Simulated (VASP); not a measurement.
FeO: single point with PBE+U

Crystal: FeO.

```
Fe O
1.0
     1.51768    0.87623    2.51579
    -1.51768    0.87623    2.51579
     0.00000   -1.75247    2.51579
Fe O
1 1
Direct
  0.00000 0.00000 0.00000
  0.50000 0.50000 0.50000
```

```yaml
Program: VASP 6.6.1
Task: single point
Functional: PBE
Potentials_or_basis: VASP PAW PBE potentials, release 64 (Fe, O)
Cutoff: 600 eV
k_mesh: 8 × 8 × 8
Occupations: gaussian, width 0.05 eV
Spin: collinear spin, zero start
Starting_moments: "[0.0, 0.0] μB"
Hubbard_terms: Fe d U = 2.0 eV
Dipole_correction: no
Further_INCAR_settings: ALGO = Normal; EDIFF = 1e-06; NBANDS = 18
```

* Pressure: -21.6 GPa
* Band gap on the k mesh: 0.66 eV (least direct gap 1.11 eV)
* Net moment: 0.00 μB per cell
* Valence electrons inside the program's atomic spheres: Fe 6.86; O 4.95

Stress tensor (GPa, compression positive):
```
-20.93   0.00   0.00
  0.00 -20.93   0.00
  0.00   0.00 -22.99
```

Levels at points of the mesh, in eV from the valence-band top:
Spin up:
```csv
k point,band 4,band 5,band 6,band 7,band 8,band 9,band 10,band 11
"(0.00, 0.00, 0.00)",-2.56,-1.38,-1.31,-1.31,0.66,0.66,1.92,17.15
"(0.50, 0.00, 0.00)",-4.41,-0.36,-0.29,0.00,3.05,3.08,5.85,10.27
"(0.50, 0.50, 0.00)",-3.62,-2.39,-0.11,-0.10,1.13,1.50,7.49,10.31
"(0.50, 0.50, 0.50)",-4.37,-0.35,-0.35,-0.06,3.04,3.04,5.96,10.04
```
Spin down:
```tsv
k point	band 5	band 6	band 7	band 8	band 9	band 10
(0.00, 0.00, 0.00)	-1.38	-1.31	-1.31	0.66	0.66	1.92
(0.50, 0.00, 0.00)	-0.36	-0.29	0.00	3.05	3.08	5.85
(0.50, 0.50, 0.00)	-2.39	-0.11	-0.10	1.13	1.50	7.49
(0.50, 0.50, 0.50)	-0.35	-0.35	-0.06	3.04	3.04	5.96
```

Eigenvalues of the final occupation matrices:
| site | spin | trace | eigenvalues |
| --- | --- | --- | --- |
| site 1 d | 1 | 3.15 | 0.16 0.16 0.95 0.95 0.95 |
| site 1 d | 2 | 3.15 | 0.16 0.16 0.95 0.95 0.95 |

Wall time 46 s on 1 thread of Intel Xeon 8481C (shared host), peak memory 0.18 GiB.

Caveat: the cell stands under tension; no moment was typed at the start, so none could form. A k mesh can miss the band edges.
